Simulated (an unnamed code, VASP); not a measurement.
## One calculation of CsCdCl3, two programs

```
CELL_PARAMETERS angstrom
5.11217 0.00000 0.00000
0.00000 5.11217 0.00000
0.00000 0.00000 5.21442
ATOMIC_POSITIONS crystal
Cs 0.00000 0.00000 0.00000
Cd 0.50000 0.50000 0.50000
Cl 0.00000 0.50000 0.50000
Cl 0.50000 0.00000 0.50000
Cl 0.50000 0.50000 0.00000
```

Change from the starting cell: strain along c alone, the other axes held, atoms relaxed: +2.0 %.

Alike in both runs: task single point; functional LDA; k mesh 6 × 6 × 6; occupations gaussian, width 0.02 eV; no spin polarisation.

|  | VASP | unnamed code |
| --- | --- | --- |
| version | VASP 6.6.1 | unnamed code |
| potentials or method | VASP PAW LDA potentials, release 64 (Cs_sv, Cd, Cl) | scalar-relativistic, plane waves, PAW |
| plane-wave cutoff (eV) | 520 | 420 |
| valence electrons in the cell | 42 | 50 |

The unnamed code gave:

| Quantity | Value |
| --- | --- |
| gap on the k mesh at the Fermi level (eV) | 1.52 |
| least direct gap on the mesh (eV) | 2.23 |
| pressure (GPa) | -0.8 |
| traceless stress, the component that is largest in VASP (GPa) | -0.61 |

Task: What did VASP give for the same quantities?

Result: gap on the k mesh at the Fermi level (eV): 1.55; least direct gap on the mesh (eV): 2.26; pressure (GPa): -0.5; traceless stress, the component that is largest in VASP (GPa): -0.65.

LDA's correlation is that of Perdew and Zunger in VASP and of Perdew and Wang (1992) in the unnamed code. VASP's potentials hold 42 valence electrons a cell and the unnamed code's 50, so a difference there can come from the potentials and not from the codes.

Neither program's run includes spin-orbit coupling.

Run times:

- unnamed code: 7.4 s of wall time on 1 thread of an Arm Neoverse V2, started by `dft run input.yaml --threads 1 --pin off --max-ram 2560MiB --backend cpu --events-out ev --progress --plain --runs-dir out`.

Each run was timed once on a host shared with other jobs, which can slow it. A time includes anything else that the run computed. The unnamed code was a development build.
